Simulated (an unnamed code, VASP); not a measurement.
**Bi in VASP and in the unnamed code**

File INCAR:

```
SYSTEM = Bi
PREC     = Accurate       ! precision mode
ENCUT    = 520            ! plane-wave cutoff, eV
EDIFF    = 1E-6           ! SCF threshold, eV
ISMEAR   = 0              ! smearing method
SIGMA    = 0.15           ! smearing width, eV
LREAL    = .False.        ! projectors in reciprocal space
LASPH    = .True.         ! aspherical terms in the spheres
NELM     = 100            ! most SCF steps
ALGO     = Fast           ! electronic algorithm
ISIF     = 2              ! what is computed and relaxed
LWAVE    = .False.        ! write WAVECAR
LCHARG   = .False.        ! write CHGCAR
GGA      = PS             ! functional
NBANDS   = 14             ! bands
```

KPOINTS

```
regular mesh
0
Gamma
  18 18 18
  0 0 0
```

File POSCAR:

```
Bi
1.0
   -2.0111519898      1.9814305318      2.0111519898
    1.9517090738     -1.9814305318      1.9517090738
    2.0111519898      1.9814305318     -2.0111519898
Bi
1
Direct
    0.0000000000      0.0000000000      0.0000000000
```

Input for the unnamed code:

```yaml
crystal:
  lattice:
    - [-2.0111519898, 1.9814305318, 2.0111519898]
    - [1.9517090738, -1.9814305318, 1.9517090738]
    - [2.0111519898, 1.9814305318, -2.0111519898]
  atoms:
    - { symbol: Bi, position: [0.0, 0.0, 0.0] }
basis:
  ecutwfc: 420
kpoints:
  mp_grid: { grid: [18, 18, 18] }
hamiltonian:
  xc: pbesol
scf:
  occupations: { method: gaussian, width: 0.15 }
output:
  forces: true
  stress: true
  eigenvalues: true
```

Change from the starting cell: strain -0.0300 x Voigt [0, 0, 0, 0, 1, 0], atoms carried along.

Alike in both runs: task single point; functional PBEsol; k mesh 18 × 18 × 18; occupations gaussian, width 0.15 eV; no spin polarisation.

```csv
,VASP,unnamed code
version,VASP 6.6.1,unnamed code
potentials or method,"VASP PAW PBE potentials, release 64 (Bi_d)","scalar-relativistic, plane waves, PAW"
plane-wave cutoff (eV),520,420
valence electrons in the cell,15,15
```

|  | VASP | unnamed code | unnamed code less VASP |
| --- | --- | --- | --- |
| gap on the k mesh at the Fermi level (eV) | none | none | - |
| pressure (GPa) | -1.9 | -1.9 | +0.02 |
| traceless stress, the component that is largest in VASP (GPa) | 0.59 | 0.59 | -0.004 |

VASP's potentials were made for PBE, not for PBEsol. A gap of «none» marks a metal or a gap that the smearing closes.

Spin-orbit coupling is off throughout.
